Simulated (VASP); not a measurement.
A run of VASP 6.6.1 is set up as follows.

Contents of INCAR:

```
SYSTEM = Ba7Ti8O24
PREC = Accurate ; ENCUT = 520
EDIFF = 1E-6 ; ISMEAR = 0
SIGMA = 0.05 ; LREAL = Auto
LASPH = .TRUE. ; NELM = 120
ALGO = Normal ; ISIF = 2
LWAVE = .FALSE. ; LCHARG = .TRUE.
GGA = PE ; IVDW = 12
LVHAR = .TRUE. ; NBANDS = 180
GGA_COMPAT = .FALSE. ; KPAR = 2
NCORE = 2
```

File KPOINTS:

```
regular mesh
0
G
  2 2 2
  0 0 0
```

Contents of POSCAR:

```
Ba7Ti8O24
1.0
    8.0708400000      0.0000000000      0.0000000000
    0.0000000000      8.0708400000      0.0000000000
    0.0000000000      0.0000000000      8.0708400000
Ba Ti O
7 8 24
Direct
   -0.0017222495     -0.0015698490     -0.0090451552
    0.2518934832      0.0200997666      0.4838771429
   -0.0184643730      0.5071434944     -0.0010684142
   -0.0023675355      0.5138595239      0.5012968910
    0.5084960178      0.0077450426     -0.0021933281
    0.5268600294      0.4978471881      0.0014226524
    0.5103798365      0.4988576158      0.4945533550
    0.2512605875      0.2774729768      0.2236624688
    0.2598197957      0.2828974431      0.7561418638
    0.2646850885      0.7435538308      0.2213307413
    0.2737902127      0.7461380724      0.7539805026
    0.7733541986      0.2419580861      0.2756856783
    0.7688696592      0.2489567381      0.7469927542
    0.7625874135      0.7761885999      0.2539656343
    0.7573007271      0.7743394740      0.7264966224
    0.2377673204      0.2579177632      0.0001296024
    0.0041965892      0.2371245124      0.2616618592
    0.2453526523     -0.0245616318      0.1967117425
    0.2430942752      0.3084161004      0.5220426870
   -0.0022223213      0.2469493882      0.7511565091
    0.2511705101     -0.0237307393      0.7806289060
    0.2483323917      0.7250729788     -0.0013376551
   -0.0090755113      0.7474426454      0.2512252752
    0.2382267521      0.5008100768      0.2417457167
    0.2528698376      0.7212554084      0.5206603030
   -0.0174253238      0.7441391478      0.7562310738
    0.2442626790      0.5037838688      0.7767661111
    0.7521051093      0.2427608526     -0.0077508661
    0.4725734868      0.2444124775      0.2545338527
    0.7453322083      0.0001260092      0.2436559268
    0.7477960163      0.2464740969      0.5006934842
    0.4842026357      0.2530501162      0.7566773719
    0.7439624624     -0.0017998127      0.7511294983
    0.7452728588      0.7501165926      0.0133417339
    0.4908246230      0.7398241075      0.2470528470
    0.7503513885      0.4755433140      0.2526475559
    0.7436110739      0.7448891317      0.4985607446
    0.5018086098      0.7377715331      0.7604934555
    0.7478414886      0.4850939927      0.7456590640
```

Potentials or basis: VASP PAW PBE potentials, release 64 (Ba_sv, Ti_sv, O).

Launch:

```console
$ cat potpaw_PBE.64/Ba_sv/POTCAR potpaw_PBE.64/Ti_sv/POTCAR potpaw_PBE.64/O/POTCAR > POTCAR
$ mpirun -np 4 vasp_std > vasp.out
```

Task: Predict the dispersion energy per atom.

Result: -0.240 eV.

Task: Predict the pressure.

Result: 5.2 GPa.

Task: What does it give for the largest force?

Result: 0.246 eV/Å.

Stress tensor (GPa, compression positive):
```
 1.22  0.24 -0.06
 0.24  8.05  0.46
-0.06  0.46  6.44
```

Caveat: the k points lie up to 0.39 Å⁻¹ apart.

Run time: a run of the PBE+D3(BJ) single point behind this (39 atoms in its input) took 13 min of wall time on 4 MPI ranks of Intel Xeon Platinum 8259CL (Skylake/Cascade Lake). The host was shared, so the time is rough.
